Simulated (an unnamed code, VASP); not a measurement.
HfB in VASP and in the unnamed code

```xyz
2
Lattice="0.0000 2.3958 2.3958 2.3958 0.0000 2.3958 2.3958 2.3958 0.0000" Properties=species:S:1:pos:R:3 pbc="T T T"
Hf    2.3958    2.3958    2.3958
B     0.0000    0.0000    0.0000
```

Alike in both runs: task single point; functional revPBE; k mesh 8 × 8 × 8; occupations gaussian, width 0.05 eV; no spin polarisation.

```csv
,VASP,unnamed code
version,VASP 6.6.1,unnamed code
potentials or method,"VASP PAW PBE potentials, release 64 (Hf_pv, B)","scalar-relativistic, plane waves, PAW"
plane-wave cutoff (eV),500,420
valence electrons in the cell,13,29
```

The unnamed code gave:

| Quantity | Value |
| --- | --- |
| gap on the k mesh at the Fermi level (eV) | none |
| pressure (GPa) | 7.2 |

Problem. Which values does VASP return?

Solution. gap on the k mesh at the Fermi level (eV): none; pressure (GPa): 7.4.

VASP's potentials were made for PBE, not for revPBE. A gap of «none» marks a metal or a gap that the smearing closes. The functional is the same, so the differences come from potentials, cutoffs and numerics. VASP's potentials hold 13 valence electrons a cell and the unnamed code's 29, so a difference there can come from the potentials and not from the codes.

Neither program's run includes spin-orbit coupling.

Run times:

- unnamed code: 0.43 s of wall time on 4 threads of an Arm Neoverse V2, started by `dft run input.yaml --threads 4 --pin off --max-ram 8192MiB --backend cpu --events-out ev --progress --plain --runs-dir out`.

Each run was timed once on a shared host, so it is rough. A time includes anything else that the run computed. The unnamed code was a development build. These times show the scale of the cost.
